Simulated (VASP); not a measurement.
# Hf3Si2 (Pm-3m) in VASP: single point with PBE

Aim: the single point of Hf3Si2 with PBE.

Program: VASP 6.6.1. These are calculated values, not measurements. Logs are shortened: lines on timing, memory, paths and dates and some standing lists are left out, and cuts for length are marked.

## 1. The cell of the first run

It takes space group Pm-3m (No. 221, cubic). Conventional cell: a = 4.720 Å, b = 4.720 Å, c = 4.720 Å, α = 90.00°, β = 90.00°, γ = 90.00°. Hf (site symmetry 4/mmm) has 2 Si at 2.36 Å within 3.1 Å. Si (site symmetry m-3m) has 6 Hf at 2.36 Å within 3.1 Å. Si (site symmetry m-3m) has 12 Hf at 3.34 Å and 8 Si at 4.09 Å within 4.4 Å.

## 2. Single point, PBE

The input, INCAR:

```
  PREC = Accurate
  ENCUT = 520
  EDIFF = 1E-6
  ISMEAR = 0
  SIGMA = 0.1
  LREAL = False
  LASPH = True
  NELM = 100
  ALGO = Fast
  ISIF = 2
  LWAVE = False
  LCHARG = True
  GGA = PE
  LELF = True
  LVHAR = True
  NBANDS = 27
```

The input, KPOINTS:

```
Automatic mesh
0
Gamma
  4 4 4
```

The input, POSCAR:

```
Hf3Si2
1.0
    4.7197418600      0.0000000000      0.0000000000
    0.0000000000      4.7197418600      0.0000000000
    0.0000000000      0.0000000000      4.7197418600
Hf Si
3 2
Direct
    0.0000000000      0.5000000000      0.5000000000
    0.5000000000      0.0000000000      0.5000000000
    0.5000000000      0.5000000000      0.0000000000
    0.5000000000      0.5000000000      0.5000000000
    0.0000000000      0.0000000000      0.0000000000
```

Potentials or basis: VASP PAW PBE potentials, release 64 (Hf_pv, Si).

On the command line:

```sh
$ cat potpaw_PBE.64/Hf_pv/POTCAR potpaw_PBE.64/Si/POTCAR > POTCAR
$ mpirun -np 1 vasp_std > vasp.out
```

OUTCAR:

```text
PREC = Accurate
   ENCUT = 520
   EDIFF = 1E-6
   ISMEAR = 0
   LREAL = False
   LASPH = True
   NELM = 100
   ISIF = 2
   GGA = PE

 ion  position               nearest neighbor table
   1  0.000  0.500  0.500-   4 2.36   4 2.36   2 3.34   5 3.34   3 3.34   5 3.34   2 3.34   5 3.34
                             5 3.34   2 3.34   3 3.34   3 3.34   3 3.34   2 3.34
   2  0.500  0.000  0.500-   4 2.36   4 2.36   1 3.34   5 3.34   3 3.34   5 3.34   1 3.34   3 3.34
                             3 3.34   3 3.34   1 3.34   5 3.34   5 3.34   1 3.34
   3  0.500  0.500  0.000-   4 2.36   4 2.36   1 3.34   5 3.34   1 3.34   2 3.34   2 3.34   2 3.34
                             5 3.34   2 3.34   1 3.34   5 3.34   1 3.34   5 3.34
   4  0.500  0.500  0.500-   1 2.36   2 2.36   3 2.36   3 2.36   2 2.36   1 2.36
   5  0.000  0.000  0.000-   1 3.34   2 3.34   3 3.34   1 3.34   2 3.34   1 3.34   3 3.34   1 3.34
                             2 3.34   3 3.34   2 3.34   3 3.34

  LATTYP: Found a simple cubic cell.
 ALAT       =     4.7197418600

  Lattice vectors:

 A1 = (   4.7197418600,   0.0000000000,   0.0000000000)
 A2 = (   0.0000000000,   4.7197418600,   0.0000000000)
 A3 = (   0.0000000000,   0.0000000000,   4.7197418600)

Analysis of symmetry for initial positions (statically):
=====================================================================
 Subroutine PRICEL returns:
 Original cell was already a primitive cell.

 Routine SETGRP: Setting up the symmetry group for a
 simple cubic supercell.

 Subroutine GETGRP returns: Found 48 space group operations
 (whereof 48 operations were pure point group operations)
 out of a pool of 48 trial point group operations.

The static configuration has the point symmetry O_h .

Analysis of symmetry for dynamics (positions and initial velocities):
=====================================================================
 Subroutine PRICEL returns:
 Original cell was already a primitive cell.

 Routine SETGRP: Setting up the symmetry group for a
 simple cubic supercell.

 Subroutine GETGRP returns: Found 48 space group operations
 (whereof 48 operations were pure point group operations)
 out of a pool of 48 trial point group operations.

The dynamic configuration has the point symmetry O_h .

 Subroutine INISYM returns: Found 48 space group operations
 (whereof 48 operations are pure point group operations),
 and found     1 'primitive' translations

----------------------------------------------------------------------------------------

                                     Primitive cell

  volume of cell :     105.1368

  direct lattice vectors                    reciprocal lattice vectors
     4.719741860  0.000000000  0.000000000     0.211875994  0.000000000  0.000000000
     0.000000000  4.719741860  0.000000000     0.000000000  0.211875994  0.000000000
     0.000000000  0.000000000  4.719741860     0.000000000  0.000000000  0.211875994

  length of vectors
     4.719741860  4.719741860  4.719741860     0.211875994  0.211875994  0.211875994

  position of ions in fractional coordinates (direct lattice)
     0.000000000  0.500000000  0.500000000
     0.500000000  0.000000000  0.500000000
     0.500000000  0.500000000  0.000000000
     0.500000000  0.500000000  0.500000000
     0.000000000  0.000000000  0.000000000

  ion indices of the primitive-cell ions
   primitive index   ion index
                 1           1
                 2           2
                 3           3
                 4           4
                 5           5

----------------------------------------------------------------------------------------

 KPOINTS: Automatic mesh

Automatic generation of k-mesh.
 Grid dimensions read from file:
 generate k-points for:    4    4    4

 Generating k-lattice:

  Cartesian coordinates                     Fractional coordinates (reciprocal lattice)
     0.052968999  0.000000000  0.000000000     0.250000000  0.000000000  0.000000000
     0.000000000  0.052968999  0.000000000     0.000000000  0.250000000  0.000000000
     0.000000000  0.000000000  0.052968999     0.000000000  0.000000000  0.250000000

  Length of vectors
     0.052968999  0.052968999  0.052968999

  Shift w.r.t. Gamma in fractional coordinates (k-lattice)
     0.000000000  0.000000000  0.000000000

 Subroutine IBZKPT returns following result:
 ===========================================

 Found     10 irreducible k-points:

 Following reciprocal coordinates:
            Coordinates               Weight
  0.000000  0.000000  0.000000      1.000000
  0.250000  0.000000  0.000000      6.000000
  0.500000  0.000000  0.000000      3.000000
  0.250000  0.250000  0.000000     12.000000
  0.500000  0.250000  0.000000     12.000000
  0.500000  0.500000  0.000000      3.000000
  0.250000  0.250000  0.250000      8.000000
  0.500000  0.250000  0.250000     12.000000
  0.500000  0.500000  0.250000      6.000000
  0.500000  0.500000  0.500000      1.000000
   k-points           NKPTS =     10   k-points in BZ     NKDIM =     10   number of bands    NBANDS=     27
   number of dos      NEDOS =    301   number of ions     NIONS =      5
   total plane-waves  NPLWV =  46656
   dimension x,y,z NGX =    36 NGY =   36 NGZ =   36
   dimension x,y,z NGXF=    72 NGYF=   72 NGZF=   72
   ions per type =               3   2
   NGX,Y,Z   is equivalent  to a cutoff of  12.68, 12.68, 12.68 a.u.
   NGXF,Y,Z  is equivalent  to a cutoff of  25.36, 25.36, 25.36 a.u.
 SYSTEM =  unknown system
   PREC   = accura    normal or accurate (medium, high low for compatibility)
   ISTART =      0    job   : 0-new  1-cont  2-samecut
   ICHARG =      2    charge: 1-file 2-atom 10-const
   ISPIN  =      1    spin polarized calculation?
   LNONCOLLINEAR =      F non collinear calculations
   LSORBIT =      F    spin-orbit coupling
   LASPH  =      T    aspherical Exc in radial PAW
   ENCUT  =  520.0 eV  38.22 Ry    6.18 a.u.   8.78  8.78  8.78*2*pi/ulx,y,z
   NELM   =    100;   NELMIN=  2; NELMDL= -5     # of ELM steps
   EDIFF  = 0.1E-05   stopping-criterion for ELM
   LREAL  =      F    real-space projection
   EDIFFG = 0.1E-04   stopping-criterion for IOM
   NSW    =      0    number of steps for IOM
   IBRION =     -1    ionic relax: 0-MD 1-quasi-New 2-CG
   NFREE  =      0    steps in history (QN), initial steepest desc. (CG)
   ISIF   =      2    stress and relaxation
   ISYM   =      2    0-nonsym 1-usesym 2-fastsym
   POTIM  = 0.5000    time-step for ionic-motion
   TEBEG  =    0.0;   TEEND  =   0.0 temperature during run
   PSTRESS=    0.0 pullay stress
   NELECT =      38.0000    total number of electrons
   NUPDOWN=      -1.0000    fix difference up-down
   EMIN   =  10.00;   EMAX   =-10.00  energy-range for DOS
   EFERMI =   0.00;   METHOD = LEGACY
   ISMEAR =     0;   SIGMA  =   0.10  broadening in eV -4-tet -1-fermi 0-gaus
   EFERMI_NEDOS =   21; number of points for ismear=-14 and -15
   IALGO  =     68    algorithm
   IMIX   =      4    mixing-type and parameters
     AMIX     =   0.40;   BMIX     =  1.00
     AMIX_MAG =   1.60;   BMIX_MAG =  1.00
  volume/ion in A,a.u.               =      21.03       141.90
  Fermi-wavevector in a.u.,A,eV,Ry     =   1.166141  2.203687 18.502361  1.359885
  Thomas-Fermi vector in A             =   2.302658
   LORBIT       =      0    0 simple, 1 ext, 2 COOP (PROOUT), +10 PAW based schemes
   GGA     = PE    functional components
   LHFCALC =     F    Hartree Fock is set to
   AEXX    =    0.0000 exact exchange contribution
   IVDW    =     0    specifies the selected vdW correction
   LEPSILON=     F    determine dielectric tensor
   LRPA    =     F    only Hartree local field effects (RPA)
 non-spin polarized calculation
 RMM-DIIS sequential band-by-band and
 Gauss-broadening in eV      SIGMA  =   0.10
  energy-cutoff  :      520.00
  volume of cell :      105.14
 maximum number of plane-waves:      2897
 NGX is ok and might be reduce to    36
   NGX = 17   NGY = 17   NGZ = 17

 number of electron      37.9999993 magnetization

 Free energy of the ion-electron system (eV)
  ---------------------------------------------------
  ext. energy  EPLUGINS =         0.00000000
  ---------------------------------------------------
  free energy    TOTEN  =       -38.55764870 eV

  energy without entropy =      -38.52454446  energy(sigma->0) =      -38.54109658

 E-fermi :   5.6582     XC(G=0): -10.6935

 val. band max:        5.5755157909   @ k =   0.5000   0.2500   0.0000
 cond. band min:       5.6689656316   @ k =   0.5000   0.2500   0.2500
 fundamental gap:      0.0934498407
 Fermi energy:         5.6582330691

 k-point     1 :       0.0000    0.0000    0.0000
  band No.  band energies     occupation
      1     -25.5601      2.00000
      2     -25.5601      2.00000
      3     -25.5601      2.00000
      4     -25.3010      2.00000
      5     -25.3010      2.00000
      6     -25.3010      2.00000
[... 19 lines left out ...]
     26       7.6186      0.00000
     27       7.6186      0.00000

 k-point     2 :       0.2500    0.0000    0.0000
  band No.  band energies     occupation
      1     -25.5333      2.00000
      2     -25.5333      2.00000
      3     -25.5168      2.00000
      4     -25.3107      2.00000
      5     -25.3107      2.00000
      6     -25.3032      2.00000
[... 19 lines left out ...]
     26       8.5653      0.00000
     27       8.5676      0.00000

 k-point     3 :       0.5000    0.0000    0.0000
  band No.  band energies     occupation
      1     -25.4991      2.00000
      2     -25.4991      2.00000
      3     -25.4274      2.00000
      4     -25.3636      2.00000
      5     -25.3296      2.00000
      6     -25.3296      2.00000
[... 174 lines left out ...]
      1     -25.7185      2.00000
      2     -25.4732      2.00000
      3     -25.4314      2.00000
      4     -25.4314      2.00000
      5     -25.3023      2.00000
      6     -25.2361      2.00000
[... 19 lines left out ...]
     26       8.6621      0.00000
     27       9.6170      0.00000

 k-point    10 :       0.5000    0.5000    0.5000
  band No.  band energies     occupation
      1     -25.7879      2.00000
      2     -25.4727      2.00000
      3     -25.4727      2.00000
      4     -25.4727      2.00000
      5     -25.2359      2.00000
      6     -25.2359      2.00000
[... 19 lines left out ...]
     26       8.4629      0.00000
     27      10.4353      0.00000

------------------------ aborting loop because EDIFF is reached ----------------------------------------

  FORCE on cell =-STRESS in cart. coord.  units (eV):
  Direction    XX          YY          ZZ          XY          YZ          ZX
  --------------------------------------------------------------------------------------
  -------------------------------------------------------------------------------------
  Total        4.1434991      4.1434991      4.1434991     -0.0000000     -0.0000000     -0.0000000
  in kB       63.1426927     63.1426927     63.1426927     -0.0000000     -0.0000000     -0.0000000
  external PRESSURE =      63.1426927 kB  Pullay stress =       0.0000000 kB

 VOLUME and BASIS-vectors are now :
 -----------------------------------------------------------------------------
  energy-cutoff  :      520.00
  volume of cell :      105.14
      direct lattice vectors                 reciprocal lattice vectors
     4.719741860  0.000000000  0.000000000     0.211875994  0.000000000  0.000000000
     0.000000000  4.719741860  0.000000000     0.000000000  0.211875994  0.000000000
     0.000000000  0.000000000  4.719741860     0.000000000  0.000000000  0.211875994

 POSITION                                       TOTAL-FORCE (eV/Angst)
 -----------------------------------------------------------------------------------
      0.00000      2.35987      2.35987         0.000000      0.000000      0.000000
      2.35987      0.00000      2.35987         0.000000      0.000000      0.000000
      2.35987      2.35987      0.00000         0.000000      0.000000      0.000000
      2.35987      2.35987      2.35987         0.000000      0.000000      0.000000
      0.00000      0.00000      0.00000         0.000000      0.000000      0.000000
 -----------------------------------------------------------------------------------
    total drift:                                0.000000      0.000000      0.000000

  FREE ENERGIE OF THE ION-ELECTRON SYSTEM (eV)
  ---------------------------------------------------
  free  energy   TOTEN  =       -38.5576487034 eV

  energy  without entropy=      -38.5245444616  energy(sigma->0) =      -38.54109658
```

Wall time 35 s (1 thread of Intel Xeon 6975P-C, shared host); peak memory 0.21 GiB.

What came out:

* Free energy: -38.5576 eV
* Pressure: 6.3 GPa
* Band gap on the k mesh: zero (band 19 reaches 5.79 eV, above the bottom of band 20 at 5.11 eV)

Caveat: spin-orbit coupling is left out, which moves the levels of the heavy elements.
